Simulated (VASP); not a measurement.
Crystal: SiGe.

```
CELL_PARAMETERS angstrom
3.21015 0.00000 0.00000
0.00000 3.21015 0.00000
0.00000 0.00000 3.21015
ATOMIC_POSITIONS crystal
Ge 0.00000 0.00000 0.00000
Si 0.50000 0.50000 0.50000
```

Base run:

| Item | Value |
| --- | --- |
| Program | VASP 6.6.1 |
| Functional | PBEsol |
| Potentials or basis | VASP PAW PBE potentials, release 64 (Ge_d, Si) |
| Cutoff | 500 eV |
| k mesh | 6 × 6 × 6 |
| Occupations | fermi-dirac, width 0.02 eV |
| Spin | no spin polarisation |

Its results: band gap on the k mesh zero (bands 9 and 10 overlap by 5.34 eV); pressure 0.9 GPa.

**Question.** The run is repeated on the same cell with these changes: functional from PBEsol to r2SCAN; cutoff from 500 eV to 550 eV; k mesh from 6 × 6 × 6 to 3 × 3 × 3. What comes out?

**Answer.** Band gap on the k mesh zero (bands 9 and 10 overlap by 1.59 eV); pressure 9.6 GPa.

Several settings changed at once.

Caveats: some runs use coarse meshes; the structure was generated, so it needn't be the stable form of SiGe; the PAW data sets were made with another functional, which shifts forces and pressure a little.

Wall-clock times with 2 atoms in the input: PBEsol single point, 20 s; r2SCAN single point, 26 s. They ran on one MPI rank of Intel Xeon 8481C. Launch command: `mpirun -np 1 vasp_std > vasp.out`. The times give a sense of scale, and aren't a controlled comparison. The hosts were shared with other jobs.
